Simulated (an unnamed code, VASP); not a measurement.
# Li2B3 in VASP and in the unnamed code

```
Li B
1.0
     3.40362    0.00000    0.00000
     0.00000    3.40362    0.00000
     0.00000    0.00000    4.27283
Li B
2 3
Cartesian
  0.0000 1.7018 2.1364
  1.7018 0.0000 2.1364
  1.7018 1.7018 0.0000
  0.0000 1.7018 0.0000
  1.7018 0.0000 0.0000
```

Alike in both runs: functional PBE; k mesh 4 × 4 × 5; occupations gaussian, width 0.2 eV; no spin polarisation.

The unnamed code relaxed the structure, and its values are those at the end. VASP's run is a single point on that final structure, the one shown.

|  | VASP | unnamed code |
| --- | --- | --- |
| version | VASP 6.6.1 | unnamed code |
| potentials or method | VASP PAW PBE potentials, release 64 (Li_sv, B) | scalar-relativistic, plane waves, PAW |
| plane-wave cutoff (eV) | 750 | 420 |
| valence electrons in the cell | 15 | 15 |

The unnamed code gave:

```
gap on the k mesh at the Fermi level (eV) : none
pressure (GPa)                            : 0.0
```

Q: Which values does VASP return?

A: gap on the k mesh at the Fermi level (eV): none; pressure (GPa): -0.1.

A gap of «none» marks a metal or a gap that the smearing closes. The functional is the same, so the differences come from potentials, cutoffs and numerics.

The k mesh is coarse, so the values compare programs but aren't converged.

Cost of the runs:

- unnamed code: 9.1 s of wall time on 1 thread of an Arm Neoverse V1, started by `dft run input.yaml --threads 1 --pin off --max-ram 2560MiB --backend cpu --events-out ev --progress --plain --runs-dir out`.

Each run was timed once on a shared host, so it is rough. The unnamed code's time covers its whole relaxation, of 9 steps. The unnamed code was a development build. These times show the scale of the cost.
